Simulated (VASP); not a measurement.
KNaICl: single point with LDA

Crystal: KNaICl.

```xyz
4
Lattice="4.1982 0.0000 0.0000 0.0000 4.1982 0.0000 0.0000 0.0000 6.1492" Properties=species:S:1:pos:R:3 pbc="T T T"
K     2.0991    2.0991    3.0746
Na    0.0000    0.0000    0.0000
I     2.0991    2.0991    0.0000
Cl    0.0000    0.0000    3.0746
```

| Quantity | Value |
| --- | --- |
| Program | VASP 6.6.1 |
| Task | single point |
| Functional | LDA |
| Potentials or basis | VASP PAW LDA potentials, release 64 (K_sv, Na_pv, I, Cl) |
| Cutoff | 500 eV |
| k mesh | 6 × 6 × 4 |
| Occupations | gaussian, width 0.05 eV |
| Spin | no spin polarisation |

```json
{
 "Pressure": "3.2 GPa",
 "Band gap on the k mesh": "4.34 eV (least direct gap 4.37 eV)"
}
```

Stress tensor (GPa, compression positive):
```
2.73 0.00 0.00
0.00 2.73 0.00
0.00 0.00 4.02
```

Levels at points of the mesh, in eV from the valence-band top:
```csv
k point,band 11,band 12,band 13,band 14,band 15,band 16,band 17,band 18,band 19,band 20
"(0.00, 0.00, 0.00)",-0.77,-0.77,-0.03,-0.03,-0.03,4.34,5.39,6.61,7.66,7.68
"(0.50, 0.00, 0.00)",-1.70,-1.36,-1.04,-0.43,0.00,6.31,6.52,7.82,7.98,8.64
"(0.50, 0.50, 0.00)",-1.88,-1.13,-0.82,-0.82,-0.09,4.83,5.25,5.25,8.08,9.70
"(0.00, 0.00, 0.50)",-1.39,-0.68,-0.68,-0.20,-0.20,5.58,6.10,6.33,6.60,9.07
"(0.50, 0.00, 0.50)",-2.02,-1.04,-0.72,-0.68,-0.05,5.58,6.06,8.39,8.88,8.95
"(0.50, 0.50, 0.50)",-1.76,-1.25,-1.11,-1.11,-0.79,5.76,7.29,7.29,7.53,7.53
```

Run time: 47 s on 1 thread of Intel Xeon 8481C, on a shared host, peak memory 0.23 GiB.

Caveat: the cell stands under pressure; spin-orbit coupling is left out, which moves the levels of the heavy elements. A k mesh can miss the band edges.
